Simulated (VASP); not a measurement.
Write the native input for VASP 6.6.1 that does the following.

```
Task                   : single point
Functional             : PBEsol
Potentials or basis    : VASP PAW PBE potentials, release 64 (H, O, Ag)
Cutoff                 : 600 eV
k mesh                 : 4 × 4 × 4
Occupations            : gaussian, width 0.05 eV
Spin                   : no spin polarisation
Dipole correction      : no
Further INCAR settings : ALGO = Normal; EDIFF = 1e-06; NBANDS = 28
```

The structure of Ag3HO lies in POSCAR:

```
Ag3HO
1.0
    4.4494490331      0.0000000000      0.0000000000
    0.0000000000      4.4494490331      0.0000000000
    0.0000000000      0.0000000000      4.4494490331
H O Ag
1 1 3
Direct
    0.0000000000      0.0000000000      0.0000000000
    0.5000000000      0.5000000000      0.5000000000
    0.5000000000      0.5000000000      0.0000000000
    0.5000000000      0.0000000000      0.5000000000
    0.0000000000      0.5000000000      0.5000000000
```

These files were run (other wordings do the same):

INCAR

```
  PREC = Accurate
  ENCUT = 600
  EDIFF = 1E-6
  ISMEAR = 0
  SIGMA = 0.05
  LREAL = False
  LASPH = True
  NELM = 120
  ALGO = Normal
  ISIF = 2
  LWAVE = False
  LCHARG = False
  GGA = PS
  NBANDS = 28
  GGA_COMPAT = False
```

KPOINTS

```
Automatic mesh
0
Gamma
  4 4 4
```

Potentials or basis: VASP PAW PBE potentials, release 64 (H, O, Ag).

Launch:

```bash
$ cat potpaw_PBE.64/H/POTCAR potpaw_PBE.64/O/POTCAR potpaw_PBE.64/Ag/POTCAR > POTCAR
$ mpirun -np 1 vasp_std > vasp.out
```

It gave:

| Property | Result |
| --- | --- |
| Pressure | -5.3 GPa |
| Band gap on the k mesh | zero (bands 20 and 21 overlap by 0.05 eV) |

Caveat: the cell stands under tension; semilocal functionals underestimate gaps, and a narrow one can read as zero; the PAW data sets were made with another functional, which shifts forces and pressure a little.

Wall time 22 s on 1 thread of Intel Xeon 8481C, on a shared host, peak memory 0.21 GiB.
